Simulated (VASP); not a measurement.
Set up this calculation in VASP 6.6.1, as the native input.

- Task: single point
- Functional: r2SCAN
- Potentials or basis: VASP PAW PBE potentials, release 64 (Sn_d)
- Cutoff: 520 eV
- k mesh: 12 × 12 × 12
- Occupations: gaussian, width 0.15 eV
- Spin: no spin polarisation
- Dipole correction: no
- Further INCAR settings: ALGO = Normal; EDIFF = 1e-06; NBANDS = 21

The system is Sn.

```
Sn
1.0
     0.00000    3.24560    3.00218
     3.24560    0.00000    3.00218
     3.24560    3.24560    0.00000
Sn
2
Direct
  0.50000 0.50000 0.50000
  0.75000 0.75000 0.75000
```

This cell differs from its parent crystal: strain -0.0750 x Voigt [0, 0, 1, 0, 0, 0].

The input as run:

POSCAR

```
Sn
1.0
    0.0000000000      3.2456000000      3.0021800000
    3.2456000000      0.0000000000      3.0021800000
    3.2456000000      3.2456000000      0.0000000000
Sn
2
Direct
    0.5000000000      0.5000000000      0.5000000000
    0.7500000000      0.7500000000      0.7500000000
```

INCAR.step1

```
SYSTEM = Sn
  PREC = Accurate
  ENCUT = 520
  ISMEAR = 0
  SIGMA = 0.15
  LREAL = .FALSE.
  LASPH = .TRUE.
  NELM = 60
  NBANDS = 21
  GGA = PE
  ALGO = Normal
  EDIFF = 1E-4
  LWAVE = .TRUE.
  LCHARG = .FALSE.
```

INCAR.step2

```
SYSTEM = Sn
  PREC = Accurate
  ENCUT = 520
  EDIFF = 1E-6
  ISMEAR = 0
  SIGMA = 0.15
  LREAL = .FALSE.
  LASPH = .TRUE.
  NELM = 60
  ALGO = Normal
  ISIF = 2
  LWAVE = .FALSE.
  LCHARG = .FALSE.
  METAGGA = R2SCAN
  LMIXTAU = .TRUE.
  NBANDS = 21
  ISTART = 1
```

KPOINTS

```
regular mesh
0
G
  12 12 12
  0 0 0
```

Potentials or basis: VASP PAW PBE potentials, release 64 (Sn_d).

Launch:

```console
$ cat potpaw_PBE.64/Sn_d/POTCAR > POTCAR
$ cp INCAR.step1 INCAR
$ mpirun -np 1 vasp_std > vasp.out
$ cp INCAR.step2 INCAR
$ mpirun -np 1 vasp_std > vasp.out
```

It gave:

| Item | Value |
| --- | --- |
| Pressure | 6.2 GPa |

Caveat: the cell differs from its parent crystal (strain -0.0750 x Voigt [0, 0, 1, 0, 0, 0]); the cell stands under pressure; the PAW data sets were made with another functional, which shifts forces and pressure a little.

Wall time 20 min on 1 thread of Oxide Virtual Turin-like Processor (shared host), peak memory 0.29 GiB.
